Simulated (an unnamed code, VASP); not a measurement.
# K: VASP beside the unnamed code

```
K
1.0
    -2.52419    2.52419    2.52419
     2.52419   -2.52419    2.52419
     2.52419    2.52419   -2.52419
K
1
Cartesian
  0.0000 0.0000 0.0000
```

Alike in both runs: task single point; functional LDA; k mesh 2 × 2 × 2; occupations fermi-dirac, width 0.1 eV; no spin polarisation.

|  | VASP | unnamed code |
| --- | --- | --- |
| version | VASP 6.6.1 | unnamed code |
| potentials or method | VASP PAW LDA potentials, release 64 (K_sv), cutoff 520 eV | plane waves (420 eV) with PAW, scalar-relativistic |
| valence electrons in the cell | 9 | 9 |

```tsv
	VASP	unnamed code	unnamed code less VASP
pressure (GPa)	-0.1	-0.1	0.00
```

LDA's correlation is that of Perdew and Zunger in VASP and of Perdew and Wang (1992) in the unnamed code.

The k mesh is coarse, so the values compare programs but aren't converged.

Cost of the runs:

- unnamed code: 0.21 s of wall time on 2 threads of an Arm Neoverse V2, started by `dft run input.yaml --threads 2 --pin off --max-ram 5120MiB --backend cpu --events-out ev --progress --plain --runs-dir out`.

Each time is that of a single run on a host shared with other jobs, which can slow it. A time includes anything else that the run computed. The unnamed code was a development build. These times show the scale of the cost.
